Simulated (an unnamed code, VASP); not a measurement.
One calculation of Ti, two programs

```
CELL_PARAMETERS angstrom
4.46029 0.00000 0.00000
-2.23015 3.86273 0.00000
0.00000 0.00000 2.76649
ATOMIC_POSITIONS crystal
Ti 0.00000 0.00000 0.00000
Ti 0.33333 0.66667 0.50000
Ti 0.66667 0.33333 0.50000
```

Alike in both runs: functional LDA; k mesh 12 × 12 × 14; occupations fermi-dirac, width 0.15 eV; no spin polarisation.

The unnamed code relaxed the structure, and its values are those at the end. VASP's run is a single point on that final structure, the one shown.

```csv
,VASP,unnamed code
version,VASP 6.6.1,unnamed code
potentials or method,"VASP PAW LDA potentials, release 64 (Ti_sv)","scalar-relativistic, plane waves, PAW"
plane-wave cutoff (eV),550,420
valence electrons in the cell,36,36
```

VASP gave:

```
gap on the k mesh at the Fermi level (eV) : none
pressure (GPa)                            : -0.1
```

Estimate the unnamed code's values.

gap on the k mesh at the Fermi level (eV): none; pressure (GPa): 0.0.

The unnamed code warns that its potentials were made for another functional, while VASP's fit it. LDA's correlation is that of Perdew and Zunger in VASP and of Perdew and Wang (1992) in the unnamed code. A gap of «none» marks a metal or a gap that the smearing closes.

Cost of the runs:

- unnamed code: 11 s of wall time on 4 threads of an Arm Neoverse V2, started by `dft run input.yaml --threads 4 --pin off --max-ram 10240MiB --backend cpu --events-out ev --progress --plain --runs-dir out`.

Each run was timed once on a shared host, so it is rough. The unnamed code's time covers its whole relaxation, of 5 steps. The unnamed code was a development build.
